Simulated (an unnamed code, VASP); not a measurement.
## Zn in VASP and in the unnamed code

File INCAR:

```
SYSTEM = Zn
PREC = Accurate
ENCUT = 520
EDIFF = 1E-7
ISMEAR = -1
SIGMA = 0.1
LREAL = .FALSE.
LASPH = .TRUE.
NELM = 80
ALGO = Normal
ISIF = 2
LWAVE = .FALSE.
LCHARG = .TRUE.
LELF = .TRUE.
LVHAR = .TRUE.
NBANDS = 12
```

Contents of KPOINTS:

```
Automatic mesh
0
G
  16 16 16
  0 0 0
```

POSCAR

```
Zn
1.0
   -1.5643523846      1.5643523846      1.5643523846
    1.5643523846     -1.5643523846      1.5643523846
    1.5643523846      1.5643523846     -1.5643523846
Zn
1
Direct
    0.0000000000      0.0000000000      0.0000000000
```

Input for the unnamed code:

```yaml
crystal:
  lattice:
    - [-1.5643523846, 1.5643523846, 1.5643523846]
    - [1.5643523846, -1.5643523846, 1.5643523846]
    - [1.5643523846, 1.5643523846, -1.5643523846]
  atoms:
    - { symbol: Zn, position: [0.0, 0.0, 0.0] }
hamiltonian:
  xc: lda
  pseudopotentials:
    kind: paw
    paw:
      Zn: "pseudopotentials/Zn.paw"
basis:
  ecutwfc: 420
  fft_grid_basis: typed
kpoints:
  mp_grid: { grid: [16, 16, 16], shift: [0, 0, 0] }
magnetization:
  spin_polarized: false
scf:
  occupations: { method: fermi_dirac, width: 0.1 }
  lower_state_search: "off"
output:
  stress: true
```

Alike in both runs: task single point; functional LDA; k mesh 16 × 16 × 16; occupations fermi-dirac, width 0.1 eV; no spin polarisation.

```csv
,VASP,unnamed code
version,VASP 6.6.1,unnamed code
potentials or method,"VASP PAW LDA potentials, release 64 (Zn), cutoff 520 eV","plane waves (420 eV) with PAW, scalar-relativistic"
valence electrons in the cell,12,12
```

|  | VASP | unnamed code | unnamed code less VASP |
| --- | --- | --- | --- |
| pressure (GPa) | -7.3 | -7.7 | -0.38 |

LDA's correlation is that of Perdew and Zunger in VASP and of Perdew and Wang (1992) in the unnamed code.
